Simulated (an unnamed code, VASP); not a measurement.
Two plane-wave programs on IrO2

```xyz
6
Lattice="4.4990 0.0000 0.0000 0.0000 4.4990 0.0000 0.0000 0.0000 3.1145" Properties=species:S:1:pos:R:3 pbc="T T T"
Ir    0.0000    0.0000    0.0000
Ir    2.2495    2.2495    1.5573
O     1.3813    1.3813    0.0000
O     0.8682    3.6308    1.5573
O     3.1177    3.1177    0.0000
O     3.6308    0.8682    1.5573
```

Change from the starting cell: z stretched by -1 %, ions relaxed.

Alike in both runs: functional PBE; k mesh 10 × 10 × 15; occupations fermi-dirac, width 0.05 eV; collinear spin.

The unnamed code relaxed the structure, and its values are those at the end. VASP's run is a single point on that final structure, the one shown.

```csv
,VASP,unnamed code
version,VASP 6.6.1,unnamed code
potentials or method,"VASP PAW PBE potentials, release 64 (Ir, O)","plane-wave PAW, scalar-relativistic"
plane-wave cutoff (eV),600,420
valence electrons in the cell,42,58
```

The unnamed code gave:

```
pressure (GPa)                     : 11.0
rms of the force components (eV/Å) : 0.000
net moment per atom (μB)           : 0.00
```

Task: Which values does VASP return?

Result: Pressure (GPa): 13.6; rms of the force components (eV/Å): 0.006; net moment per atom (μB): 0.00.

The functional is the same, so the differences come from potentials, cutoffs and numerics. VASP's potentials hold 42 valence electrons a cell and the unnamed code's 58, so a difference there can come from the potentials and not from the codes. The unnamed code's warnings: seeded moment not kept, stress scf threshold loose.

Neither program's run includes spin-orbit coupling.

How long it took:

|  | unnamed code | VASP |
| --- | --- | --- |
| wall time | 51 s | not given |
| run on | 1 thread | 4 cores (one MPI rank each) |
| processor | Intel Xeon 6975P-C (Granite Rapids) | Intel Xeon Platinum 8559C (Emerald Rapids) |
| launch command | `dft run input.yaml --threads 1 --pin off --max-ram 3072MiB --backend cpu --events-out ev --progress --plain --runs-dir out` | `mpirun -np 4 vasp_std > vasp.out` |

Each time is that of a single run on a host shared with other jobs, which can slow it. The unnamed code's time covers its whole relaxation, of 3 steps. The unnamed code was a development build. These times show the scale of the cost.
